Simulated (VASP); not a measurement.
# AlW16C16 in VASP: notebook

The runs below take AlW16C16 through single point, with PBE+D3(BJ).

Everything below comes from runs of VASP 6.6.1. Logs are shortened: lines on timing, memory, paths and dates and some standing lists are left out, and cuts for length are marked.

**1. The cell of the first run**

The cell holds a slab with vacuum, 33 atoms: a = 5.804 Å, b = 8.110 Å, c = 24.953 Å, α = 90.00°, β = 90.00°, γ = 110.96°.

**2. Single point, PBE+D3(BJ)**

Contents of INCAR:

```
SYSTEM = AlW16C16
  ALGO = Normal
  DIPOL = 0.5 0.5 0.465
  EDIFF = 1E-6
  ENCUT = 520
  GGA = PE
  IDIPOL = 3
  ISIF = 2
  ISMEAR = 0
  IVDW = 12
  LASPH = .TRUE.
  LCHARG = .FALSE.
  LDIPOL = .TRUE.
  LREAL = Auto
  LUSENCCL = .FALSE.
  LWAVE = .FALSE.
  NBANDS = 168
  NELM = 100
  PREC = Accurate
  SIGMA = 0.1
```

Contents of KPOINTS:

```
k-points
0
G
  6 4 1
  0 0 0
```

Contents of POSCAR:

```
AlW16C16
1.0
    5.8038113749      0.0000000000      0.0000000000
   -2.9019056875      7.5735822842      0.0000000000
    0.0000000000      0.0000000000     24.9530597246
W C Al
16 16 1
Direct
    0.8601095922      0.7202191844      0.3406395887
    0.8601095922      0.2202191844      0.3406395887
    0.3601095922      0.7202191844      0.3406395887
    0.3601095922      0.2202191844      0.3406395887
    0.7202191845      0.4404383689      0.4159775880
    0.7202191844      0.9404383689      0.4159775880
    0.2202191844      0.4404383689      0.4159775880
    0.2202191844      0.9404383689      0.4159775880
    0.5800628025      0.1598751213      0.4923078659
    0.5806022985      0.6612995082      0.4912108394
    0.0798151884      0.1598624160      0.4922896640
    0.0804761317      0.6611828933      0.4913179576
    0.4372134709      0.8706994152      0.5672093283
    0.4409584082      0.3818183844      0.5657851751
    0.9334907060      0.8706895811      0.5672129227
    0.9437928171      0.3875598894      0.5664042485
    0.0034611909      0.0069223818      0.3531959219
    0.0034611909      0.5069223818      0.3531959219
    0.5034611909      0.0069223818      0.3531959219
    0.5034611909      0.5069223818      0.3531959219
    0.8635707832      0.7271415663      0.4285339212
    0.8635707832      0.2271415663      0.4285339212
    0.3635707831      0.7271415663      0.4285339212
    0.3635707831      0.2271415663      0.4285339212
    0.7219397899      0.4446626351      0.5032106170
    0.7227468995      0.9453855481      0.5041205420
    0.2226679072      0.4446357656      0.5031968331
    0.2230452155      0.9459235400      0.5046631343
    0.5929566026      0.1857139552      0.5796657864
    0.5842574791      0.6681158070      0.5752495903
    0.0927582555      0.1856412942      0.5796272639
    0.0878405540      0.6754418380      0.5783459992
    0.7984308261      0.0966419343      0.6288893906
```

Potentials or basis: VASP PAW PBE potentials, release 64 (W_sv, C, Al).

Launch:

```
$ cat potpaw_PBE.64/W_sv/POTCAR potpaw_PBE.64/C/POTCAR potpaw_PBE.64/Al/POTCAR > POTCAR
$ mpirun -np 1 vasp_std > vasp.out
```

OUTCAR:

```text
SYSTEM = AlW16C16
   EDIFF = 1E-6
   ENCUT = 520
   GGA = PE
   ISIF = 2
   ISMEAR = 0
   IVDW = 12
   LASPH = .TRUE.
   LREAL = Auto
   NELM = 100
   PREC = Accurate
 IVDW          = 12

 ion  position               nearest neighbor table
   1  0.860  0.720  0.341-  21 2.19  17 2.19  20 2.19  18 2.19   5 2.83   8 2.90   6 2.90   3 2.90
                             3 2.90
   2  0.860  0.220  0.341-  22 2.19  18 2.19  19 2.19  17 2.19   6 2.83   7 2.90   5 2.90   4 2.90
                             4 2.90
   3  0.360  0.720  0.341-  23 2.19  19 2.19  18 2.19  20 2.19   7 2.83   6 2.90   8 2.90   1 2.90
                             1 2.90
   4  0.360  0.220  0.341-  24 2.19  20 2.19  17 2.19  19 2.19   8 2.83   5 2.90   7 2.90   2 2.90
                             2 2.90
   5  0.720  0.440  0.416-  25 2.18  18 2.19  20 2.19  21 2.19  22 2.19  24 2.19   1 2.83   9 2.85
                             2 2.90   7 2.90   4 2.90   7 2.90  10 2.90  12 2.90
   6  0.720  0.940  0.416-  19 2.19  17 2.19  22 2.19  23 2.19  21 2.19  26 2.20  10 2.83   2 2.83
                             3 2.90   1 2.90   8 2.90   8 2.90  11 2.91   9 2.91
   7  0.220  0.440  0.416-  27 2.18  18 2.19  22 2.19  20 2.19  23 2.19  24 2.19   3 2.83  11 2.85
                             2 2.90   5 2.90   4 2.90   5 2.90  10 2.90  12 2.90
   8  0.220  0.940  0.416-  17 2.19  21 2.19  19 2.19  24 2.19  23 2.19  28 2.21  12 2.83   4 2.83
                             1 2.90   3 2.90   6 2.90   6 2.90  11 2.91   9 2.91
   9  0.580  0.160  0.492-  25 2.17  29 2.19  28 2.20  26 2.20  22 2.21  24 2.21   5 2.85  13 2.88
[... 13 lines left out ...]
  16  0.944  0.388  0.566-  29 2.13  31 2.13  27 2.19  25 2.19  32 2.20  33 2.70  12 2.79  14 2.90
                            14 2.90   9 2.91  11 2.91
  17  0.003  0.007  0.353-   8 2.19   6 2.19   1 2.19   4 2.19   2 2.19
  18  0.003  0.507  0.353-   5 2.19   7 2.19   2 2.19   3 2.19   1 2.19
  19  0.503  0.007  0.353-   6 2.19   8 2.19   3 2.19   2 2.19   4 2.19
  20  0.503  0.507  0.353-   7 2.19   5 2.19   4 2.19   1 2.19   3 2.19
  21  0.864  0.727  0.429-  10 2.19  12 2.19   1 2.19   8 2.19   5 2.19   6 2.19
  22  0.864  0.227  0.429-   2 2.19   7 2.19   6 2.19   5 2.19  11 2.21   9 2.21
  23  0.364  0.727  0.429-  10 2.19  12 2.19   3 2.19   7 2.19   6 2.19   8 2.19
  24  0.364  0.227  0.429-   4 2.19   8 2.19   7 2.19   5 2.19  11 2.21   9 2.21
  25  0.722  0.445  0.503-   9 2.17   5 2.18  14 2.18  16 2.19  10 2.21  12 2.21
  26  0.723  0.945  0.504-  10 2.18  11 2.20   9 2.20   6 2.20  15 2.21  13 2.21
  27  0.223  0.445  0.503-  11 2.17   7 2.18  14 2.18  16 2.19  10 2.21  12 2.21
  28  0.223  0.946  0.505-  12 2.18   9 2.20  11 2.20  13 2.21  15 2.21   8 2.21
  29  0.593  0.186  0.580-  33 2.02  14 2.11  16 2.13   9 2.19  13 2.41
  30  0.584  0.668  0.575-  10 2.10  15 2.11  13 2.11  14 2.18
  31  0.093  0.186  0.580-  33 2.02  14 2.11  16 2.13  11 2.19  15 2.41
  32  0.088  0.675  0.578-  13 2.10  15 2.10  12 2.17  16 2.20
  33  0.798  0.097  0.629-  31 2.02  29 2.02  16 2.70  15 2.71  13 2.72

  LATTYP: Found a base centered orthorhombic cell.
 ALAT       =     5.8038113749
 B/A-ratio  =     2.6098650680
[... 229 lines left out ...]
  Fermi-wavevector in a.u.,A,eV,Ry     =   1.051945  1.987888 15.056046  1.106588
  Thomas-Fermi vector in A             =   2.187008
   LORBIT       =      0    0 simple, 1 ext, 2 COOP (PROOUT), +10 PAW based schemes
   GGA     = PE    functional components
   LHFCALC =     F    Hartree Fock is set to
   AEXX    =    0.0000 exact exchange contribution
   IVDW    =    12    specifies the selected vdW correction
   LEPSILON=     F    determine dielectric tensor
   LRPA    =     F    only Hartree local field effects (RPA)
 non-spin polarized calculation
 Gauss-broadening in eV      SIGMA  =   0.10
  energy-cutoff  :      520.00
  volume of cell :     1096.83
 maximum number of plane-waves:     29579
 NGX is ok and might be reduce to    48

 dipolmoment           0.000000      0.000000     -1.225999 electrons x Angstroem

 number of electron     291.0000015 magnetization

 dipolmoment           0.000000      0.000000      0.037352 electrons x Angstroem

 Free energy of the ion-electron system (eV)
  ---------------------------------------------------
  ext. energy  EPLUGINS =         0.00000000
  ---------------------------------------------------
  free energy    TOTEN  =      -342.86121057 eV

  energy without entropy =     -342.78094608  energy(sigma->0) =     -342.82107833

 E-fermi :   0.6819     XC(G=0):  -5.2344

 val. band max:        0.6804396692   @ k =   0.1667   0.2500   0.0000
 cond. band min:       0.6863629672   @ k =  -0.1667   0.2500   0.0000
 fundamental gap:      0.0059232980
 Fermi energy:         0.6819314754

 k-point     1 :       0.0000    0.0000    0.0000
  band No.  band energies     occupation
      1     -73.6365      2.00000
      2     -73.6323      2.00000
      3     -73.6075      2.00000
      4     -73.6016      2.00000
      5     -73.5785      2.00000
      6     -73.5516      2.00000
[... 2229 lines left out ...]
    156       1.8685      0.00000
    157       2.0286      0.00000
 [bands above 157 left out]

------------------------ aborting loop because EDIFF is reached ----------------------------------------

 vacuum level on the upper side and lower side of the slab       (xc-potential included)         0.040        -0.169

 Edisp (eV)  -10.60222

 E8    (eV) :    -5.0255

  FORCE on cell =-STRESS in cart. coord.  units (eV):
  Direction    XX          YY          ZZ          XY          YZ          ZX
  --------------------------------------------------------------------------------------
  -------------------------------------------------------------------------------------
  Total      -9.40115   -37.70315    -9.11775    -0.12862     1.15227     0.02247
  in kB     -13.73262   -55.07440   -13.31864    -0.18788     1.68317     0.03283
  external pressure =      -27.38 kB  Pullay stress =        0.00 kB

 VOLUME and BASIS-vectors are now :
 -----------------------------------------------------------------------------
  energy-cutoff  :      520.00
  volume of cell :     1096.83
      direct lattice vectors                 reciprocal lattice vectors
     5.803811375  0.000000000  0.000000000     0.172300569  0.066018957 -0.000000000
    -2.901905688  7.573582284  0.000000000     0.000000000  0.132037913  0.000000000
     0.000000000  0.000000000 24.953059725     0.000000000 -0.000000000  0.040075246

 POSITION                                       TOTAL-FORCE (eV/Angst)
 -----------------------------------------------------------------------------------
      2.90191      5.45464      8.50000        -0.038265     -0.202117      1.538131
      4.35286      1.66785      8.50000         0.011764     -0.175150      1.540364
     -0.00000      5.45464      8.50000         0.051493     -0.206626      1.539616
      1.45095      1.66785      8.50000         0.009149     -0.157500      1.619431
      2.90191      3.33570     10.37991         0.037113      0.018099     -0.517900
      1.45095      7.12249     10.37991         0.004169      0.330411     -0.399223
[... 25 lines left out ...]
     -1.45026      5.11551     14.43150        -0.008061     -0.021654      0.050294
      4.35350      0.73193     15.69271         0.005329     -0.012397      0.009692
 -----------------------------------------------------------------------------------
    total drift:                               -0.036146      0.004692     -0.000882

  FREE ENERGIE OF THE ION-ELECTRON SYSTEM (eV)
  ---------------------------------------------------
  free  energy   TOTEN  =      -353.4634341527 eV

  energy  without entropy=     -353.3831696696  energy(sigma->0) =     -353.42330191

 vacuum level on the upper side and lower side of the slab         4.994         4.836
```

stdout:

```text
Offloading initialized ...    1 GPUs detected
 POSCAR found type information on POSCAR W C Al
 POSCAR found :  3 types and      33 ions
 scaLAPACK will be used selectively (only on CPU)
 LDA part: xc-table for (Slater+PW92), standard interpolation
 -----------------------------------------------------------------------------
|                                                                             |
|           W    W    AA    RRRRR   N    N  II  N    N   GGGG   !!!           |
[... 13 lines left out ...]
|                                                                             |
 -----------------------------------------------------------------------------

 POSCAR, INCAR and KPOINTS ok, starting setup
 FFT: planning ... GRIDC
 FFT: planning ... GRID_SOFT
 FFT: planning ... GRID
 WAVECAR not read
 entering main loop
```

It took 4.7 min on 1 × NVIDIA H100 80GB with 1 thread of Intel Xeon 8481C, shared host; peak memory 2.7 GiB.

What came out:

```yaml
Free_energy: -353.4634 eV
Largest_force: 1.627 eV/Å
Band_gap_on_the_k_mesh: zero (an odd number of electrons rules out a gap without spin polarisation)
Dispersion_energy_per_atom: -0.321 eV
```

Forces in eV/Å, atoms in the order of the input:
```
W   -0.038 -0.202  1.538
W    0.012 -0.175  1.540
W    0.051 -0.207  1.540
W    0.009 -0.158  1.619
W    0.037  0.018 -0.518
W    0.004  0.330 -0.399
W   -0.035  0.025 -0.519
W    0.001  0.171 -0.283
W   -0.004 -0.001  0.007
W    0.000  0.001 -0.012
W   -0.003  0.001  0.008
W    0.003  0.005 -0.011
W   -0.002  0.034  0.038
W   -0.001  0.001  0.040
W    0.002  0.033  0.030
W    0.006  0.005  0.041
C    0.008 -0.001 -0.407
C   -0.007  0.048 -0.407
C   -0.026  0.002 -0.413
C   -0.013 -0.009 -0.410
C    0.098  0.149 -0.912
C   -0.003 -0.077 -0.662
C   -0.105  0.149 -0.918
C   -0.001 -0.032 -0.737
C   -0.001  0.004  0.000
C    0.002 -0.002  0.004
C    0.005  0.005  0.004
C    0.000  0.006 -0.002
C    0.004 -0.041  0.040
C   -0.002 -0.011  0.053
C    0.001 -0.040  0.045
C   -0.008 -0.022  0.050
Al   0.005 -0.012  0.010
```

Levels at points of the mesh, in eV from the Fermi level:
```tsv
k point	band 142	band 143	band 144	band 145	band 146	band 147	band 148	band 149	band 150	band 151
(0.00, 0.00, 0.00)	-0.43	-0.01	0.17	0.26	0.41	0.41	0.57	0.66	0.81	0.88
(0.50, 0.00, 0.00)	-0.74	-0.48	-0.33	-0.31	-0.29	-0.26	0.01	0.22	0.53	0.68
(0.00, 0.50, 0.00)	-0.61	-0.21	-0.16	-0.15	-0.04	0.50	0.54	0.58	0.69	0.85
(0.50, 0.50, 0.00)	-0.74	-0.48	-0.33	-0.31	-0.29	-0.26	0.01	0.22	0.53	0.68
```

Caveat: spin-orbit coupling is left out, which moves the levels of the heavy elements; an odd number of electrons without spin polarisation forces a metal; a magnetic or distorted state may lie lower.

**3. Single point, PBE+D3(BJ)**

Contents of INCAR:

```
SYSTEM = AlW16C16
ALGO = Normal
DIPOL = 0.5 0.5 0.465
EDIFF = 1E-6
ENCUT = 520
GGA = PE
IDIPOL = 3
ISIF = 2
ISMEAR = 0
IVDW = 12
LASPH = .True.
LCHARG = .False.
LDIPOL = .True.
LREAL = Auto
LUSENCCL = .False.
LWAVE = .False.
NBANDS = 168
NELM = 100
PREC = Accurate
SIGMA = 0.1
```

Contents of KPOINTS:

```
k-points
0
Gamma
  6 4 1
  0 0 0
```

Contents of POSCAR:

```
AlW16C16
1.0
    5.8038113749      0.0000000000      0.0000000000
   -2.9019056875      7.5735822842      0.0000000000
    0.0000000000      0.0000000000     24.9530597246
W C Al
16 16 1
Direct
    0.8601095922      0.7202191844      0.3406395887
    0.8601095922      0.2202191844      0.3406395887
    0.3601095922      0.7202191844      0.3406395887
    0.3601095922      0.2202191844      0.3406395887
    0.7202191845      0.4404383689      0.4159775880
    0.7202191844      0.9404383689      0.4159775880
    0.2202191844      0.4404383689      0.4159775880
    0.2202191844      0.9404383689      0.4159775880
    0.5797955861      0.1598851162      0.4922919989
    0.5804953661      0.6611713204      0.4913153837
    0.0800398391      0.1598860643      0.4923079486
    0.0805890085      0.6612589179      0.4912188265
    0.4335499240      0.8707844609      0.5671827833
    0.4438319747      0.3875016408      0.5664265477
    0.9372348194      0.8707856717      0.5672002617
    0.9409733078      0.3817591697      0.5658015398
    0.0034611909      0.0069223818      0.3531959219
    0.0034611909      0.5069223818      0.3531959219
    0.5034611909      0.0069223818      0.3531959219
    0.5034611909      0.5069223818      0.3531959219
    0.8635707832      0.7271415663      0.4285339212
    0.8635707832      0.2271415663      0.4285339212
    0.3635707831      0.7271415663      0.4285339212
    0.3635707831      0.2271415663      0.4285339212
    0.7227572477      0.4446346612      0.5032156669
    0.7229791380      0.9458956090      0.5046436342
    0.2219226767      0.4446521283      0.5032268425
    0.2226706881      0.9453427167      0.5041164108
    0.5926816536      0.1854959936      0.5796390106
    0.5878478512      0.6754644299      0.5783508297
    0.0930058706      0.1855670625      0.5796570641
    0.0843001219      0.6681506919      0.5752640210
    0.2983535289      1.0964106379      0.6288984385
```

Potentials or basis: VASP PAW PBE potentials, release 64 (W_sv, C, Al).

Launch:

```
$ cat potpaw_PBE.64/W_sv/POTCAR potpaw_PBE.64/C/POTCAR potpaw_PBE.64/Al/POTCAR > POTCAR
$ mpirun -np 1 vasp_std > vasp.out
```

Run time: 4.7 min. Hardware: 1 × NVIDIA H100 80GB with 1 thread of Intel Xeon 8481C, shared host; peak memory 2.6 GiB.

Results (log left out):

* Free energy: -353.4636 eV
* Largest force: 1.627 eV/Å
* Band gap on the k mesh: zero (an odd number of electrons rules out a gap without spin polarisation)
* Dispersion energy per atom: -0.321 eV

Forces in eV/Å, atoms in the order of the input:
```
W    0.052 -0.207  1.540
W    0.009 -0.158  1.620
W   -0.038 -0.202  1.538
W    0.012 -0.175  1.540
W   -0.034  0.025 -0.517
W    0.001  0.171 -0.285
W    0.037  0.017 -0.516
W    0.003  0.329 -0.399
W    0.000 -0.003  0.004
W    0.000  0.003 -0.002
W    0.001 -0.003  0.004
W    0.001  0.007 -0.010
W    0.002  0.018  0.042
W    0.001  0.005  0.035
W    0.001  0.019  0.040
W   -0.001  0.003  0.037
C   -0.026  0.002 -0.413
C   -0.013 -0.009 -0.409
C    0.008 -0.001 -0.407
C   -0.007  0.048 -0.407
C   -0.104  0.148 -0.918
C   -0.002 -0.031 -0.737
C    0.097  0.148 -0.912
C   -0.003 -0.077 -0.661
C    0.000  0.003  0.004
C    0.004  0.012  0.001
C    0.004  0.004  0.000
C    0.005  0.003 -0.001
C    0.005 -0.033  0.041
C   -0.008 -0.019  0.046
C   -0.004 -0.031  0.039
C   -0.003 -0.014  0.047
Al   0.004 -0.003  0.013
```

Levels at points of the mesh, in eV from the Fermi level:
| k point | band 143 | band 144 | band 145 | band 146 | band 147 | band 148 | band 149 | band 150 |
| --- | --- | --- | --- | --- | --- | --- | --- | --- |
| (0.00, 0.00, 0.00) | 0.00 | 0.17 | 0.26 | 0.41 | 0.41 | 0.57 | 0.66 | 0.81 |
| (0.50, 0.00, 0.00) | -0.48 | -0.33 | -0.31 | -0.29 | -0.26 | 0.01 | 0.22 | 0.53 |
| (0.00, 0.50, 0.00) | -0.21 | -0.16 | -0.15 | -0.04 | 0.50 | 0.55 | 0.58 | 0.69 |
| (0.50, 0.50, 0.00) | -0.48 | -0.33 | -0.31 | -0.29 | -0.26 | 0.01 | 0.22 | 0.53 |

Caveat: spin-orbit coupling is left out, which moves the levels of the heavy elements; an odd number of electrons without spin polarisation forces a metal; a magnetic or distorted state may lie lower.
